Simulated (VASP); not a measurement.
# CaGa7N8 (a cell with a defect) in VASP: single point with PBE

Aim: the single point of CaGa7N8 (a cell with a defect) with PBE.

Everything below comes from runs of VASP 6.6.1. Logs are shortened: lines on timing, memory, paths and dates and some standing lists are left out, and cuts for length are marked.

## 1. The cell of the first run

The cell holds a defect, 16 atoms: a = 5.243 Å, b = 6.437 Å, c = 6.437 Å, α = 120.00°, β = 90.00°, γ = 90.00°.

## 2. Single point, PBE, collinear spin

INCAR reads:

```
SYSTEM = CaGa7N8
PREC     = Accurate       ! precision mode
ENCUT    = 520            ! plane-wave cutoff, eV
EDIFF    = 1E-6           ! SCF threshold, eV
ISMEAR   = 0              ! smearing method
SIGMA    = 0.01           ! smearing width, eV
LREAL    = Auto         
LASPH    = .TRUE.         ! aspherical terms in the spheres
NELM     = 150            ! most SCF steps
ALGO     = Normal         ! electronic algorithm
ISIF     = 2              ! what is computed and relaxed
LWAVE    = .FALSE.        ! write WAVECAR
LCHARG   = .FALSE.        ! write CHGCAR
ISPIN    = 2              ! spin polarisation
MAGMOM   = 0.2 0 0 0 0 0 0 0 0.2 0 0 0 0.2 0.2 0.2 0 ! initial moments
LORBIT   = 11             ! projections on sites
GGA      = PE             ! functional
NBANDS   = 88             ! bands
```

KPOINTS reads:

```
regular mesh
0
G
  3 3 3
  0 0 0
```

POSCAR reads:

```
CaGa7N8
1.0
    0.0000000000      0.0000000000      5.2431684676
   -6.4367416399      0.0000000000      0.0000000000
    3.2183708199     -5.5743817777      0.0000000000
Ca Ga N
1 7 8
Direct
    0.4929915234      0.1522046830      0.3075841066
    0.4995053112      0.1748745289      0.8320264019
    0.5028408017      0.6778596397      0.3588519053
    0.4994866616      0.6539128959      0.8320523525
    0.9960084322      0.3406197744      0.1659742298
    1.0058791046      0.3322592992      0.6677558054
    0.9960091190      0.8221950927      0.1660038932
    0.9968725352      0.8375080671      0.6782160479
    0.9307258793      0.1621025077      0.3273578815
    0.8713867806      0.1676565582      0.8346777985
    0.8706726269      0.6720540087      0.3473057664
    0.8713958158      0.6638069203      0.8346795102
    0.3597417227      0.3698521331      0.1502902895
    0.3708536375      0.3384410982      0.6801323244
    0.3597283525      0.7773023536      0.1503220935
    0.3726465989      0.8417796992      0.6868059219
```

Potentials or basis: VASP PAW PBE potentials, release 64 (Ca_sv, Ga_d, N).

On the command line:

```
$ cat potpaw_PBE.64/Ca_sv/POTCAR potpaw_PBE.64/Ga_d/POTCAR potpaw_PBE.64/N/POTCAR > POTCAR
$ mpirun -np 1 vasp_std > vasp.out
```

OUTCAR:

```text
SYSTEM = CaGa7N8
   PREC = Accurate
   ENCUT = 520
   EDIFF = 1E-6
   ISMEAR = 0
   LREAL = Auto
   LASPH = .TRUE.
   NELM = 150
   ISIF = 2
   ISPIN = 2
   LORBIT = 11
   GGA = PE

 ion  position               nearest neighbor table
   1  0.493  0.152  0.308-  14 2.17  15 2.21  13 2.21   9 2.30
   2  0.500  0.175  0.832-  14 1.88  13 1.93  10 1.95  16 1.98
   3  0.503  0.678  0.359-  15 1.91  13 1.91  11 1.93  16 1.95
   4  0.499  0.654  0.832-  14 1.88  15 1.93  12 1.95  16 1.98
   5  0.996  0.341  0.166-  13 1.92   9 1.93  10 1.96  11 1.96
   6  0.006  0.332  0.668-  14 1.91   9 1.94  10 1.98  12 1.98
[... 8 lines left out ...]
  15  0.360  0.777  0.150-   3 1.91   7 1.92   4 1.93   1 2.21
  16  0.373  0.842  0.687-   3 1.95   8 1.97   2 1.98   4 1.98

  LATTYP: Found a hexagonal cell.
 ALAT       =     6.4367416399
 C/A-ratio  =     0.8145687307

  Lattice vectors:

 A1 = (  -6.4367416399,   0.0000000000,   0.0000000000)
 A2 = (   3.2183708199,  -5.5743817777,   0.0000000000)
 A3 = (   0.0000000000,   0.0000000000,   5.2431684676)

Analysis of symmetry for initial positions (statically):
=====================================================================
 Subroutine PRICEL returns:
 Original cell was already a primitive cell.

 Routine SETGRP: Setting up the symmetry group for a
 hexagonal supercell.

 Subroutine GETGRP returns: Found  1 space group operations
 (whereof  1 operations were pure point group operations)
 out of a pool of 24 trial point group operations.

The static configuration has the point symmetry C_1 .

Analysis of symmetry for dynamics (positions and initial velocities):
=====================================================================
 Subroutine PRICEL returns:
 Original cell was already a primitive cell.

 Routine SETGRP: Setting up the symmetry group for a
 hexagonal supercell.

 Subroutine GETGRP returns: Found  1 space group operations
 (whereof  1 operations were pure point group operations)
 out of a pool of 24 trial point group operations.

The dynamic configuration has the point symmetry C_1 .

Analysis of structural, dynamic, and magnetic symmetry:
=====================================================================
 Subroutine PRICEL returns:
 Original cell was already a primitive cell.

 Routine SETGRP: Setting up the symmetry group for a
 hexagonal supercell.

 Subroutine GETGRP returns: Found  1 space group operations
 (whereof  1 operations were pure point group operations)
 out of a pool of 24 trial point group operations.

The overall configuration has the point symmetry C_1 .

 Subroutine INISYM returns: Found  1 space group operations
 (whereof  1 operations are pure point group operations),
 and found     1 'primitive' translations

----------------------------------------------------------------------------------------

                                     Primitive cell

  volume of cell :     188.1294

  direct lattice vectors                    reciprocal lattice vectors
     0.000000000  0.000000000  5.243168468     0.000000000  0.000000000  0.190724369
    -6.436741640  0.000000000  0.000000000    -0.155358108 -0.089696045  0.000000000
     3.218370820 -5.574381778  0.000000000     0.000000000 -0.179392090  0.000000000

  length of vectors
     5.243168468  6.436741640  6.436741640     0.190724369  0.179392090  0.179392090

  position of ions in fractional coordinates (direct lattice)
     0.492991523  0.152204683  0.307584107
     0.499505311  0.174874529  0.832026402
     0.502840802  0.677859640  0.358851905
     0.499486662  0.653912896  0.832052352
     0.996008432  0.340619774  0.165974230
     0.005879105  0.332259299  0.667755805
[... 8 lines left out ...]
     0.359728352  0.777302354  0.150322094
     0.372646599  0.841779699  0.686805922

  ion indices of the primitive-cell ions
   primitive index   ion index
                 1           1
                 2           2
[... 55 lines left out ...]
  0.333333  0.333333  0.333333      2.000000
  0.333333 -0.333333 -0.333333      2.000000
   k-points           NKPTS =     14   k-points in BZ     NKDIM =     14   number of bands    NBANDS=     88
   number of dos      NEDOS =    301   number of ions     NIONS =     16
   total plane-waves  NPLWV =  92160
   dimension x,y,z NGX =    40 NGY =   48 NGZ =   48
   dimension x,y,z NGXF=    80 NGYF=   96 NGZF=   96
   ions per type =               1   7   8
   NGX,Y,Z   is equivalent  to a cutoff of  12.68, 12.40, 12.40 a.u.
   NGXF,Y,Z  is equivalent  to a cutoff of  25.37, 24.79, 24.79 a.u.
 SYSTEM =  CaGa7N8
   PREC   = accura    normal or accurate (medium, high low for compatibility)
   ISTART =      0    job   : 0-new  1-cont  2-samecut
   ICHARG =      2    charge: 1-file 2-atom 10-const
   ISPIN  =      2    spin polarized calculation?
   LNONCOLLINEAR =      F non collinear calculations
   LSORBIT =      F    spin-orbit coupling
   LASPH  =      T    aspherical Exc in radial PAW
   ENCUT  =  520.0 eV  38.22 Ry    6.18 a.u.   9.75 11.97 11.97*2*pi/ulx,y,z
   NELM   =    150;   NELMIN=  2; NELMDL= -5     # of ELM steps
   EDIFF  = 0.1E-05   stopping-criterion for ELM
   LREAL  =      T    real-space projection
   EDIFFG = 0.1E-04   stopping-criterion for IOM
   NSW    =      0    number of steps for IOM
   IBRION =     -1    ionic relax: 0-MD 1-quasi-New 2-CG
   NFREE  =      0    steps in history (QN), initial steepest desc. (CG)
   ISIF   =      2    stress and relaxation
   ISYM   =      2    0-nonsym 1-usesym 2-fastsym
   POTIM  = 0.5000    time-step for ionic-motion
   TEBEG  =    0.0;   TEEND  =   0.0 temperature during run
   PSTRESS=    0.0 pullay stress
   NELECT =     141.0000    total number of electrons
   NUPDOWN=      -1.0000    fix difference up-down
   EMIN   =  10.00;   EMAX   =-10.00  energy-range for DOS
   EFERMI =   0.00;   METHOD = LEGACY
   ISMEAR =     0;   SIGMA  =   0.01  broadening in eV -4-tet -1-fermi 0-gaus
   EFERMI_NEDOS =   21; number of points for ismear=-14 and -15
   IALGO  =     38    algorithm
   IMIX   =      4    mixing-type and parameters
     AMIX     =   0.40;   BMIX     =  1.00
     AMIX_MAG =   1.60;   BMIX_MAG =  1.00
  volume/ion in A,a.u.               =      11.76        79.35
  Fermi-wavevector in a.u.,A,eV,Ry     =   1.487062  2.810139 30.087279  2.211353
  Thomas-Fermi vector in A             =   2.600270
   LORBIT       =     11    0 simple, 1 ext, 2 COOP (PROOUT), +10 PAW based schemes
   GGA     = PE    functional components
   LHFCALC =     F    Hartree Fock is set to
   AEXX    =    0.0000 exact exchange contribution
   IVDW    =     0    specifies the selected vdW correction
   LEPSILON=     F    determine dielectric tensor
   LRPA    =     F    only Hartree local field effects (RPA)
 spin polarized calculation
 Gauss-broadening in eV      SIGMA  =   0.01
  energy-cutoff  :      520.00
  volume of cell :      188.13
 maximum number of plane-waves:      5076
 NGX is ok and might be reduce to    40

 number of electron     140.9999975 magnetization       1.0000506

 Free energy of the ion-electron system (eV)
  ---------------------------------------------------
  ext. energy  EPLUGINS =         0.00000000
  ---------------------------------------------------
  free energy    TOTEN  =       -94.46733545 eV

  energy without entropy =      -94.46733545  energy(sigma->0) =      -94.46733545

 E-fermi :   5.1661     XC(G=0): -11.4708

 val. band max:        5.1132353013   @ k =   0.0000   0.0000   0.0000
 cond. band min:       5.4345790270   @ k =   0.0000  -0.3333   0.3333
 fundamental gap:      0.3213437257
 Fermi energy:         5.1660886114

 spin component 1

 k-point     1 :       0.0000    0.0000    0.0000
  band No.  band energies     occupation
      1     -32.9329      1.00000
      2     -14.3925      1.00000
      3     -14.3033      1.00000
      4     -14.1529      1.00000
      5     -10.8252      1.00000
      6     -10.0435      1.00000
[... 1179 lines left out ...]
     81      12.0098      0.00000
     82      12.1940      0.00000
 Fermi energy:         5.1660886114

 spin component 2

 k-point     1 :       0.0000    0.0000    0.0000
  band No.  band energies     occupation
      1     -32.8841      1.00000
      2     -14.2947      1.00000
      3     -14.2448      1.00000
      4     -14.1120      1.00000
      5     -10.7321      1.00000
      6     -10.0367      1.00000
[... 1179 lines left out ...]
     81      12.0582      0.00000
     82      12.2207      0.00000
 [bands above 82 left out]

------------------------ aborting loop because EDIFF is reached ----------------------------------------

  FORCE on cell =-STRESS in cart. coord.  units (eV):
  Direction    XX          YY          ZZ          XY          YZ          ZX
  --------------------------------------------------------------------------------------
  -------------------------------------------------------------------------------------
  Total       11.4498880     12.3257825     11.0769990      0.0000657     -1.2094674      0.0021223
  in kB       97.5113620    104.9707946     94.3357053      0.0005594    -10.3002595      0.0180741
  external PRESSURE =      98.9392873 kB  Pullay stress =       0.0000000 kB

 VOLUME and BASIS-vectors are now :
 -----------------------------------------------------------------------------
  energy-cutoff  :      520.00
  volume of cell :      188.13
      direct lattice vectors                 reciprocal lattice vectors
     0.000000000  0.000000000  5.243168468     0.000000000  0.000000000  0.190724369
    -6.436741640  0.000000000  0.000000000    -0.155358108 -0.089696045  0.000000000
     3.218370820 -5.574381778  0.000000000     0.000000000 -0.179392090  0.000000000

 POSITION                                       TOTAL-FORCE (eV/Angst)
 -----------------------------------------------------------------------------------
      0.01022     -1.71459      2.58484        -0.002261      0.010067      0.010314
      1.55215     -4.63803      2.61899        -0.019385      0.000304     -0.006377
     -3.20829     -2.00038      2.63648         0.001590      0.014988     -0.003489
     -1.53122     -4.63818      2.61889         0.022082      0.001026     -0.006106
     -1.65831     -0.92520      5.22224         0.013246     -0.004774      0.008824
      0.01042     -3.72233      0.03083         0.000033      0.011425      0.015050
[... 8 lines left out ...]
     -4.51950     -0.83795      1.88612         0.040516      0.013036     -0.012617
     -3.20792     -3.82852      1.95385        -0.001264      0.001566      0.002760
 -----------------------------------------------------------------------------------
    total drift:                                0.008735     -0.002983      0.001588

  FREE ENERGIE OF THE ION-ELECTRON SYSTEM (eV)
  ---------------------------------------------------
  free  energy   TOTEN  =       -94.4673354529 eV

  energy  without entropy=      -94.4673354529  energy(sigma->0) =      -94.46733545

 total charge

# of ion       s       p       d       tot
------------------------------------------
    1        2.072   5.891   0.431   8.395
    2        0.792   0.929  10.191  11.911
    3        0.795   0.940  10.201  11.936
    4        0.792   0.929  10.191  11.911
    5        0.786   0.911  10.186  11.884
    6        0.784   0.891  10.179  11.854
[... 8 lines left out ...]
   15        1.251   2.484   0.000   3.735
   16        1.226   2.496   0.000   3.723
--------------------------------------------------
tot         17.454  32.341  71.734 121.530

 magnetization (x)

# of ion       s       p       d       tot
------------------------------------------
    1        0.003   0.016   0.041   0.059
    2       -0.003  -0.004   0.007   0.000
    3       -0.005  -0.004   0.009  -0.001
    4       -0.003  -0.004   0.007   0.000
    5       -0.003  -0.006   0.006  -0.002
    6       -0.001  -0.001   0.002   0.000
[... 8 lines left out ...]
   15        0.011   0.290   0.000   0.301
   16        0.001   0.010   0.000   0.011
--------------------------------------------------
tot          0.009   0.670   0.078   0.757
```

Wall time 20 min (1 thread of Oxide Virtual Turin-like, shared host); peak memory 0.51 GiB.

Results:

```
Free energy                                           : -94.4673 eV
Pressure                                              : 9.9 GPa
Largest force                                         : 0.052 eV/Å
Band gap on the k mesh                                : 0.32 eV
Net moment                                            : 1.00 μB per cell
Site moments                                          : Ca +0.06; Ga +0.00, -0.00 (each value once); N +0.05, +0.00, +0.30, +0.03, +0.01 (each value once) μB
Valence electrons inside the program's atomic spheres : Ca 8.39; Ga 11.91, 11.94, 11.88, 11.85, 11.83 (each value once); N 3.74, 3.73, 3.79, 3.72 (each value once)
```

Forces in eV/Å, atoms in the order of the input:
```
Ca  -0.002  0.010  0.010
Ga  -0.019  0.000 -0.006
Ga   0.002  0.015 -0.003
Ga   0.022  0.001 -0.006
Ga   0.013 -0.005  0.009
Ga   0.000  0.011  0.015
Ga  -0.011 -0.002  0.008
Ga  -0.002 -0.002  0.003
N    0.001 -0.002  0.023
N    0.003  0.000 -0.005
N   -0.001 -0.001 -0.007
N   -0.004 -0.001 -0.007
N   -0.040  0.012 -0.013
N    0.000 -0.051 -0.010
N    0.041  0.013 -0.013
N   -0.001  0.002  0.003
```

Stress tensor (GPa, compression positive):
```
 9.75  0.00  0.00
 0.00 10.50 -1.03
 0.00 -1.03  9.43
```
